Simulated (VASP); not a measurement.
The system is MgSe3.

```xyz
4
Lattice="5.2005 0.0000 0.0000 -2.6003 4.5038 0.0000 0.0000 0.0000 5.2148" Properties=species:S:1:pos:R:3 pbc="T T T"
Mg    0.0000    0.0000    2.6074
Se    0.0000    3.0025    2.6074
Se    2.6003    1.5013    2.6074
Se    0.0000    0.0000    0.0000
```

The cell was generated, and may not be a known phase.

- Program: VASP 6.6.1
- Task: relaxation of cell and atoms
- Functional: PBE
- Potentials or basis: VASP PAW PBE potentials, release 64 (Mg, Se)
- Cutoff: 600 eV
- k mesh: 6 × 6 × 4
- Occupations: gaussian, width 0.1 eV
- Spin: no spin polarisation

At the start: pressure -3.9 GPa; volume 30.54 Å³/atom.

Problem. Where does the relaxation end?

Solution. Over 3 steps the energy falls by 50.7 meV/atom and the volume is 26.84 Å³/atom (-12.1 %); space group P6/mmm (No. 191, to 0.1 Å) before and after.

The path:
```
step  energy change (eV)  largest force (eV/Å)  pressure (GPa)  volume (Å³)
   1              0.0000                0.0000           -3.87       122.14
   2             -0.1970                0.0000           -0.81       109.57
   3             -0.2028                0.0000           -0.03       107.37
```

Final structure:
```cif
data_structure
_symmetry_space_group_name_H-M 'P 1'
_symmetry_Int_Tables_number 1
_cell_length_a 4.9705
_cell_length_b 4.9705
_cell_length_c 5.0185
_cell_angle_alpha 90.000
_cell_angle_beta 90.000
_cell_angle_gamma 120.000
_cell_volume 107.37
loop_
_atom_site_label
_atom_site_type_symbol
_atom_site_fract_x
_atom_site_fract_y
_atom_site_fract_z
_atom_site_occupancy
Mg1 Mg 0.00000 0.00000 0.50000 1
Se1 Se 0.33333 0.66667 0.50000 1
Se2 Se 0.66667 0.33333 0.50000 1
Se3 Se 0.00000 0.00000 0.00000 1
```

The PBE cell relaxation behind this (4 atoms in its input) took 65 s (wall time) on one MPI rank of Intel Xeon 6975P-C (Granite Rapids). Launch command: `mpirun -np 1 vasp_std > vasp.out`. The host was shared, so the time is rough.
